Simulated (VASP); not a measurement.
# Ti (P6/mmm) in VASP: notebook

Runs on Ti. Level: PBE. Tasks: single point.

Program: VASP 6.6.1. These are calculated values, not measurements. Logs are shortened: lines on timing, memory, paths and dates and some standing lists are left out, and cuts for length are marked.

### 1 The cell of the first run

It takes space group P6/mmm (No. 191, hexagonal). The conventional cell has a = 4.533 Å, b = 4.533 Å, c = 3.172 Å, α = 90.00°, β = 90.00°, γ = 120.00°. Within 4.0 Å of Ti (site symmetry 6/mmm) lie 14 Ti at 3.06 to 3.17 Å. Ti (site symmetry -6m2) has 11 Ti at 2.62 to 3.17 Å within 3.5 Å.

This isn't the form of Ti at room conditions, which is hcp.

### 2 Single point, PBE

Input file INCAR:

```
  ALGO = All
  EDIFF = 1E-6
  ENCUT = 550
  GGA = PE
  GGA_COMPAT = F
  ISEARCH = 1
  ISIF = 2
  ISMEAR = 0
  KPAR = 4
  LASPH = T
  LCHARG = T
  LREAL = F
  LVHAR = T
  LWAVE = F
  NBANDS = 25
  NELM = 300
  PREC = Accurate
  SIGMA = 0.15
```

Input file KPOINTS:

```
k-points
0
Gamma
  12 12 14
```

Input file POSCAR:

```
Ti
1.0
    4.5333000000      0.0000000000      0.0000000000
   -2.2666500000      3.9259529630      0.0000000000
    0.0000000000      0.0000000000      3.1716000000
Ti
3
Direct
    0.0000000000      0.0000000000      0.0000000000
    0.3333333333      0.6666666667      0.5000000000
    0.6666666667      0.3333333333      0.5000000000
```

Potentials or basis: VASP PAW PBE potentials, release 64 (Ti_sv).

Started as:

```console
$ cat potpaw_PBE.64/Ti_sv/POTCAR > POTCAR
$ mpirun -np 4 vasp_std > vasp.out
```

OUTCAR:

```text
EDIFF = 1E-6
   ENCUT = 550
   GGA = PE
   ISIF = 2
   ISMEAR = 0
   LASPH = T
   LREAL = F
   NELM = 300
   PREC = Accurate

 ion  position               nearest neighbor table
   1  0.000  0.000  0.000-
   2  0.333  0.667  0.500-   3 2.62   3 2.62   3 2.62
   3  0.667  0.333  0.500-   2 2.62   2 2.62   2 2.62

  LATTYP: Found a hexagonal cell.
 ALAT       =     4.5333000000
 C/A-ratio  =     0.6996227913

  Lattice vectors:

 A1 = (   4.5333000000,   0.0000000000,   0.0000000000)
 A2 = (  -2.2666500000,   3.9259529630,   0.0000000000)
 A3 = (   0.0000000000,   0.0000000000,   3.1716000000)

Analysis of symmetry for initial positions (statically):
=====================================================================
 Subroutine PRICEL returns:
 Original cell was already a primitive cell.

 Routine SETGRP: Setting up the symmetry group for a
 hexagonal supercell.

 Subroutine GETGRP returns: Found 24 space group operations
 (whereof 24 operations were pure point group operations)
 out of a pool of 24 trial point group operations.

The static configuration has the point symmetry D_6h.

Analysis of symmetry for dynamics (positions and initial velocities):
=====================================================================
 Subroutine PRICEL returns:
 Original cell was already a primitive cell.

 Routine SETGRP: Setting up the symmetry group for a
 hexagonal supercell.

 Subroutine GETGRP returns: Found 24 space group operations
 (whereof 24 operations were pure point group operations)
 out of a pool of 24 trial point group operations.

The dynamic configuration has the point symmetry D_6h.

 Subroutine INISYM returns: Found 24 space group operations
 (whereof 24 operations are pure point group operations),
 and found     1 'primitive' translations

----------------------------------------------------------------------------------------

                                     Primitive cell

  volume of cell :      56.4466

  direct lattice vectors                    reciprocal lattice vectors
     4.533300000  0.000000000  0.000000000     0.220589857  0.127357613  0.000000000
    -2.266650000  3.925952963  0.000000000     0.000000000  0.254715227  0.000000000
     0.000000000  0.000000000  3.171600000     0.000000000  0.000000000  0.315298272

  length of vectors
     4.533300000  4.533300000  3.171600000     0.254715227  0.254715227  0.315298272

  position of ions in fractional coordinates (direct lattice)
     0.000000000  0.000000000  0.000000000
     0.333333333  0.666666667  0.500000000
     0.666666667  0.333333333  0.500000000

  ion indices of the primitive-cell ions
   primitive index   ion index
                 1           1
                 2           2
                 3           3

----------------------------------------------------------------------------------------

 KPOINTS: k-points

Automatic generation of k-mesh.
 Grid dimensions read from file:
 generate k-points for:   12   12   14

 Generating k-lattice:

  Cartesian coordinates                     Fractional coordinates (reciprocal lattice)
     0.018382488  0.010613134  0.000000000     0.083333333  0.000000000  0.000000000
     0.000000000  0.021226269  0.000000000     0.000000000  0.083333333  0.000000000
     0.000000000  0.000000000  0.022521305     0.000000000  0.000000000  0.071428571

  Length of vectors
     0.021226269  0.021226269  0.022521305

  Shift w.r.t. Gamma in fractional coordinates (k-lattice)
     0.000000000  0.000000000  0.000000000

 Subroutine IBZKPT returns following result:
 ===========================================

 Found    152 irreducible k-points:

 Following reciprocal coordinates:
            Coordinates               Weight
  0.000000  0.000000  0.000000      1.000000
  0.083333 -0.000000  0.000000      6.000000
  0.166667  0.000000  0.000000      6.000000
  0.250000 -0.000000  0.000000      6.000000
  0.333333 -0.000000  0.000000      6.000000
  0.416667 -0.000000  0.000000      6.000000
[... 16 lines left out ...]
  0.250000 -0.000000  0.071429     12.000000
  0.333333 -0.000000  0.071429     12.000000
 [... further k-points ...]
   k-points           NKPTS =    152   k-points in BZ     NKDIM =    152   number of bands    NBANDS=     25
   number of dos      NEDOS =    301   number of ions     NIONS =      3
   total plane-waves  NPLWV =  31104
   dimension x,y,z NGX =    36 NGY =   36 NGZ =   24
   dimension x,y,z NGXF=    72 NGYF=   72 NGZF=   48
   ions per type =               3
   NGX,Y,Z   is equivalent  to a cutoff of  13.20, 13.20, 12.58 a.u.
   NGXF,Y,Z  is equivalent  to a cutoff of  26.40, 26.40, 25.16 a.u.
 SYSTEM =  unknown system
   PREC   = accura    normal or accurate (medium, high low for compatibility)
   ISTART =      0    job   : 0-new  1-cont  2-samecut
   ICHARG =      2    charge: 1-file 2-atom 10-const
   ISPIN  =      1    spin polarized calculation?
   LNONCOLLINEAR =      F non collinear calculations
   LSORBIT =      F    spin-orbit coupling
   LASPH  =      T    aspherical Exc in radial PAW
   ENCUT  =  550.0 eV  40.42 Ry    6.36 a.u.   8.67  8.67  6.06*2*pi/ulx,y,z
   NELM   =    300;   NELMIN=  2; NELMDL= -5     # of ELM steps
   EDIFF  = 0.1E-05   stopping-criterion for ELM
   LREAL  =      F    real-space projection
   EDIFFG = 0.1E-04   stopping-criterion for IOM
   NSW    =      0    number of steps for IOM
   IBRION =     -1    ionic relax: 0-MD 1-quasi-New 2-CG
   NFREE  =      0    steps in history (QN), initial steepest desc. (CG)
   ISIF   =      2    stress and relaxation
   ISYM   =      2    0-nonsym 1-usesym 2-fastsym
   POTIM  = 0.5000    time-step for ionic-motion
   TEBEG  =    0.0;   TEEND  =   0.0 temperature during run
   PSTRESS=    0.0 pullay stress
   NELECT =      36.0000    total number of electrons
   NUPDOWN=      -1.0000    fix difference up-down
   EMIN   =  10.00;   EMAX   =-10.00  energy-range for DOS
   EFERMI =   0.00;   METHOD = LEGACY
   ISMEAR =     0;   SIGMA  =   0.15  broadening in eV -4-tet -1-fermi 0-gaus
   EFERMI_NEDOS =   21; number of points for ismear=-14 and -15
   IALGO  =     58    algorithm
   IMIX   =      4    mixing-type and parameters
     AMIX     =   0.40;   BMIX     =  1.00
     AMIX_MAG =   1.60;   BMIX_MAG =  1.00
  volume/ion in A,a.u.               =      18.82       126.97
  Fermi-wavevector in a.u.,A,eV,Ry     =   1.409169  2.662943 27.017859  1.985757
  Thomas-Fermi vector in A             =   2.531252
   LORBIT       =      0    0 simple, 1 ext, 2 COOP (PROOUT), +10 PAW based schemes
   GGA     = PE    functional components
   LHFCALC =     F    Hartree Fock is set to
   AEXX    =    0.0000 exact exchange contribution
   IVDW    =     0    specifies the selected vdW correction
   LEPSILON=     F    determine dielectric tensor
   LRPA    =     F    only Hartree local field effects (RPA)
 non-spin polarized calculation
 Gauss-broadening in eV      SIGMA  =   0.15
  energy-cutoff  :      550.00
  volume of cell :       56.45
 maximum number of plane-waves:      1668
 NGX is ok and might be reduce to    36

 number of electron      35.9999990 magnetization

 Free energy of the ion-electron system (eV)
  ---------------------------------------------------
  ext. energy  EPLUGINS =         0.00000000
  ---------------------------------------------------
  free energy    TOTEN  =       -23.12615440 eV

  energy without entropy =      -23.08302472  energy(sigma->0) =      -23.10458956

 E-fermi :   7.4608     XC(G=0): -11.1061

 val. band max:        7.4596944271   @ k =   0.3333   0.1667   0.4286
 cond. band min:       7.4656031424   @ k =   0.1667   0.0000   0.0000
 fundamental gap:      0.0059087153
 Fermi energy:         7.4608197223

 k-point     1 :       0.0000    0.0000    0.0000
  band No.  band energies     occupation
      1     -49.7068      2.00000
      2     -49.3475      2.00000
      3     -49.1591      2.00000
      4     -25.9940      2.00000
      5     -25.9940      2.00000
      6     -25.8095      2.00000
[... 17 lines left out ...]
     24       8.6251      0.00000
     25       8.6917      0.00000

 k-point     2 :       0.0833   -0.0000    0.0000
  band No.  band energies     occupation
      1     -49.7064      2.00000
      2     -49.3450      2.00000
      3     -49.1621      2.00000
      4     -26.0025      2.00000
      5     -26.0004      2.00000
      6     -25.8027      2.00000
[... 17 lines left out ...]
     24       8.7855      0.00000
     25       8.8734      0.00000

 k-point     3 :       0.1667    0.0000    0.0000
  band No.  band energies     occupation
      1     -49.7054      2.00000
      2     -49.3377      2.00000
      3     -49.1708      2.00000
      4     -26.0231      2.00000
      5     -26.0101      2.00000
      6     -25.7869      2.00000
[... 17 lines left out ...]
     24       8.9952      0.00000
     25       9.1981      0.00000

 k-point     4 :       0.2500   -0.0000    0.0000
  band No.  band energies     occupation
      1     -49.7041      2.00000
      2     -49.3260      2.00000
      3     -49.1842      2.00000
      4     -26.0472      2.00000
      5     -26.0116      2.00000
      6     -25.7694      2.00000
[... 17 lines left out ...]
     24       9.2535      0.00000
     25       9.4471      0.00000
[... 477 lines left out ...]
 k-point    22 :       0.1667    0.0000    0.0714
  band No.  band energies     occupation
      1     -49.7046      2.00000
      2     -49.3372      2.00000
      3     -49.1701      2.00000
      4     -26.0201      2.00000
      5     -26.0083      2.00000
      6     -25.7873      2.00000
[... 17 lines left out ...]
     24       8.9371      0.00000
     25       9.2816      0.00000

 k-point    23 :       0.2500   -0.0000    0.0714
  band No.  band energies     occupation
      1     -49.7033      2.00000
      2     -49.3254      2.00000
      3     -49.1835      2.00000
      4     -26.0435      2.00000
      5     -26.0102      2.00000
      6     -25.7708      2.00000
[... 17 lines left out ...]
     24       9.2099      0.00000
     25       9.6177      0.00000

 k-point    24 :       0.3333   -0.0000    0.0714
  band No.  band energies     occupation
      1     -49.7020      2.00000
      2     -49.3106      2.00000
      3     -49.1999      2.00000
      4     -26.0640      2.00000
      5     -26.0021      2.00000
      6     -25.7572      2.00000
[... 17 lines left out ...]
     24       9.4271      0.00000
     25       9.6739      0.00000

 [... further k-points ...]
[... 5 lines left out ...]
  --------------------------------------------------------------------------------------
  -------------------------------------------------------------------------------------
  Total       -1.0445990     -1.0445990     -6.7098955      0.0000000      0.0000000      0.0000000
  in kB      -29.6498323    -29.6498323   -190.4532458      0.0000000      0.0000000      0.0000000
  external PRESSURE =     -83.2509701 kB  Pullay stress =       0.0000000 kB

 VOLUME and BASIS-vectors are now :
 -----------------------------------------------------------------------------
  energy-cutoff  :      550.00
  volume of cell :       56.45
      direct lattice vectors                 reciprocal lattice vectors
     4.533300000  0.000000000  0.000000000     0.220589857  0.127357613  0.000000000
    -2.266650000  3.925952963  0.000000000     0.000000000  0.254715227  0.000000000
     0.000000000  0.000000000  3.171600000     0.000000000  0.000000000  0.315298272

 POSITION                                       TOTAL-FORCE (eV/Angst)
 -----------------------------------------------------------------------------------
      0.00000      0.00000      0.00000         0.000000     -0.000000     -0.000000
     -0.00000      2.61730      1.58580         0.000000     -0.000000      0.000000
      2.26665      1.30865      1.58580        -0.000000      0.000000     -0.000000
 -----------------------------------------------------------------------------------
    total drift:                                0.000000      0.000000     -0.000000

  FREE ENERGIE OF THE ION-ELECTRON SYSTEM (eV)
  ---------------------------------------------------
  free  energy   TOTEN  =       -23.1261543970 eV

  energy  without entropy=      -23.0830262987  energy(sigma->0) =      -23.10459035
```

It took 2.4 min on 4 MPI ranks of Intel Xeon Platinum 8375C at 2.90GHz (Ice Lake), shared host; peak memory 0.48 GiB.

What came out:

- Free energy: -23.1262 eV
- Pressure: -8.3 GPa
- Band gap on the k mesh: zero (bands 18 and 19 overlap by 0.51 eV)

Levels at points of the mesh, in eV from the Fermi level:
| k point | band 16 | band 17 | band 18 | band 19 | band 20 | band 21 |
| --- | --- | --- | --- | --- | --- | --- |
| (0.00, 0.00, 0.00) | -0.55 | -0.43 | -0.43 | 0.57 | 1.05 | 1.05 |
| (0.50, 0.00, 0.00) | -0.38 | -0.14 | -0.09 | 0.13 | 0.30 | 0.92 |
| (0.00, 0.00, 0.50) | -1.80 | -1.46 | -1.46 | 0.97 | 0.97 | 1.33 |
| (0.50, 0.00, 0.50) | -1.06 | -1.03 | -0.82 | 0.43 | 0.44 | 0.57 |

Caveat: the stress differs along the axes, from -19 to -3 GPa.

### 3 Single point, PBE

This run uses another cell than the first one, of 14.83 Å³/atom.

Input file INCAR:

```
ALGO     = Fast           # electronic algorithm
EDIFF    = 1E-6           # SCF threshold, eV
ENCUT    = 520            # plane-wave cutoff, eV
GGA      = PE             # functional
ISIF     = 2              # what is computed and relaxed
ISMEAR   = 0              # smearing method
LASPH    = True           # aspherical terms in the spheres
LCHARG   = False          # write CHGCAR
LREAL    = False          # projectors in reciprocal space
LWAVE    = False          # write WAVECAR
NBANDS   = 25             # bands
NELM     = 100            # most SCF steps
PREC     = Accurate       # precision mode
SIGMA    = 0.15           # smearing width, eV
```

KPOINTS is that of step 2.

Input file POSCAR:

```
Ti
1.0
    4.2586000000      0.0000000000      0.0000000000
   -2.1293000000      3.6880557846      0.0000000000
    0.0000000000      0.0000000000      2.8317615649
Ti
3
Direct
    0.0000000000      0.0000000000      0.0000000000
    0.3333333333      0.6666666667      0.5000000000
    0.6666666667      0.3333333333      0.5000000000
```

Potentials or basis: VASP PAW PBE potentials, release 64 (Ti_sv).

Started as:

```console
$ cat potpaw_PBE.64/Ti_sv/POTCAR > POTCAR
$ mpirun -np 1 vasp_std > vasp.out
```

Wall time 10 min (1 thread of AMD EPYC 7R43 (Zen 3), shared host); peak memory 0.21 GiB.

Results (log left out):

* Free energy: -23.0475 eV
* Pressure: 19.1 GPa
* Band gap on the k mesh: zero (bands 18 and 19 overlap by 0.71 eV)

Stress tensor (GPa, compression positive):
```
23.92  0.00  0.00
 0.00 23.92  0.00
 0.00  0.00  9.36
```

Levels at points of the mesh, in eV from the Fermi level:
| k point | band 16 | band 17 | band 18 | band 19 | band 20 | band 21 |
| --- | --- | --- | --- | --- | --- | --- |
| (0.00, 0.00, 0.00) | -0.64 | -0.55 | -0.55 | 0.39 | 1.18 | 1.51 |
| (0.50, 0.00, 0.00) | -0.62 | -0.39 | -0.34 | 0.14 | 0.45 | 0.98 |
| (0.00, 0.00, 0.50) | -2.08 | -2.02 | -2.02 | 1.39 | 1.39 | 1.45 |
| (0.50, 0.00, 0.50) | -1.52 | -1.14 | -0.78 | 0.35 | 0.76 | 1.22 |

Caveat: the stress differs along the axes, from 9 to 24 GPa.

### 4 Single point, PBE

This run uses another cell than the first one, of 15.08 Å³/atom.

Input file INCAR:

```
PREC = Accurate ; ENCUT = 520
EDIFF = 1E-6 ; ISMEAR = 0
SIGMA = 0.15 ; LREAL = F
LASPH = T ; NELM = 60
ALGO = Fast ; ISIF = 2
LWAVE = F ; LCHARG = F
GGA = PE ; NBANDS = 25
```

Input file KPOINTS:

```
regular mesh
0
Gamma
  12 12 14
```

Input file POSCAR:

```
Ti
1.0
    4.5790987804      0.0000000000      0.0000000000
   -2.2895493902      3.9656158702      0.0000000000
    0.0000000000      0.0000000000      2.4920000000
Ti
3
Direct
    0.0000000000      0.0000000000      0.0000000000
    0.3333333333      0.6666666667      0.5000000000
    0.6666666667      0.3333333333      0.5000000000
```

Started as:

```console
$ cat potpaw_PBE.64/Ti_sv/POTCAR > POTCAR
$ mpirun -np 1 vasp_std > vasp.out
```

Wall time 17 min (1 thread of AMD EPYC 7R43 (Zen 3), shared host); peak memory 0.22 GiB.

It converged, with:

| Property | Result |
| --- | --- |
| Free energy | -22.9290 eV |
| Pressure | 17.7 GPa |
| Band gap on the k mesh | zero (bands 18 and 19 overlap by 0.84 eV) |

Stress tensor (GPa, compression positive):
```
13.75  0.00  0.00
 0.00 13.75  0.00
 0.00  0.00 25.55
```

Levels at points of the mesh, in eV from the Fermi level:
```tsv
k point	band 15	band 16	band 17	band 18	band 19	band 20	band 21	band 22
(0.00, 0.00, 0.00)	-0.83	-0.83	-0.80	-0.80	-0.62	-0.01	1.35	1.35
(0.50, 0.00, 0.00)	-2.88	-0.84	-0.75	-0.52	-0.19	-0.07	1.00	2.46
(0.00, 0.00, 0.50)	-1.81	-1.81	-1.38	-0.75	0.65	0.65	1.75	1.75
(0.50, 0.00, 0.50)	-2.17	-1.37	-0.61	0.00	0.28	1.39	1.46	1.86
```

Caveat: the stress differs along the axes, from 14 to 26 GPa.

### 5 Single point, PBE

This run uses another cell than the first one, of 15.14 Å³/atom.

Input file INCAR:

```
ALGO = Fast
EDIFF = 1E-6
ENCUT = 520
GGA = PE
ISIF = 2
ISMEAR = 0
LASPH = True
LCHARG = False
LREAL = False
LWAVE = False
NBANDS = 25
NELM = 60
PREC = Accurate
SIGMA = 0.15
```

Input file KPOINTS:

```
k-points
0
Gamma
  12 12 14
```

Input file POSCAR:

```
Ti
1.0
    4.4875000000      0.0000000000      0.0000000000
   -2.2437500000      3.8862889995      0.0000000000
    0.0000000000      0.0000000000      2.6052000000
Ti
3
Direct
    0.0000000000      0.0000000000      0.0000000000
    0.3333333333      0.6666666667      0.5000000000
    0.6666666667      0.3333333333      0.5000000000
```

Started as:

```console
$ cat potpaw_PBE.64/Ti_sv/POTCAR > POTCAR
$ mpirun -np 1 vasp_std > vasp.out
```

Wall time 16 min (1 thread of AMD EPYC 7R43 (Zen 3), shared host); peak memory 0.22 GiB.

It converged, with:

| Item | Value |
| --- | --- |
| Free energy | -23.1497 eV |
| Pressure | 17.3 GPa |
| Band gap on the k mesh | zero (bands 18 and 19 overlap by 0.39 eV) |

Stress tensor (GPa, compression positive):
```
12.05  0.00  0.00
 0.00 12.05  0.00
 0.00  0.00 27.74
```

Levels at points of the mesh, in eV from the Fermi level:
| k point | band 16 | band 17 | band 18 | band 19 | band 20 | band 21 |
| --- | --- | --- | --- | --- | --- | --- |
| (0.00, 0.00, 0.00) | -0.73 | -0.65 | -0.65 | -0.27 | 0.43 | 1.46 |
| (0.50, 0.00, 0.00) | -0.62 | -0.52 | -0.46 | -0.05 | 0.33 | 1.31 |
| (0.00, 0.00, 0.50) | -1.81 | -1.75 | -1.20 | 0.97 | 0.97 | 1.65 |
| (0.50, 0.00, 0.50) | -1.34 | -0.58 | -0.32 | 0.36 | 1.15 | 1.39 |

Caveat: the stress differs along the axes, from 12 to 28 GPa.

### 6 The runs side by side

```tsv
cell	cutoff (eV)	second try	further INCAR settings	gap on the mesh (eV)	pressure (GPa)
a = 4.533, b = 4.533, c = 3.172 Å, angles 90.0, 90.0, 120.0°, 3 atoms	550	not_converged	ALGO = All; EDIFF = 1e-06; NBANDS = 25	none	-8.3
a = 4.259, b = 4.259, c = 2.832 Å, angles 90.0, 90.0, 120.0°, 3 atoms	520	-	ALGO = Fast; EDIFF = 1e-06; NBANDS = 25	none	19.1
a = 4.579, b = 4.579, c = 2.492 Å, angles 90.0, 90.0, 120.0°, 3 atoms	520	-	ALGO = Fast; EDIFF = 1e-06; NBANDS = 25	none	17.7
a = 4.487, b = 4.488, c = 2.605 Å, angles 90.0, 90.0, 120.0°, 3 atoms	520	-	ALGO = Fast; EDIFF = 1e-06; NBANDS = 25	none	17.3
```

Alike in all rows: task single point; level PBE; potentials or basis VASP PAW PBE potentials, release 64 (Ti_sv); no spin polarisation; k mesh 12 × 12 × 14; smearing gaussian 0.15 eV.

Caveats: the stress differs along the axes, from -19 to -3 GPa (at least some runs); the stress differs along the axes, from 9 to 24 GPa (at least some runs); the stress differs along the axes, from 14 to 26 GPa (at least some runs); the stress differs along the axes, from 12 to 28 GPa (at least some runs).

Absolute energies hang on the potentials; compare differences alone.

The gap in the log of VASP goes by the Fermi energy; the results here count the filled bands.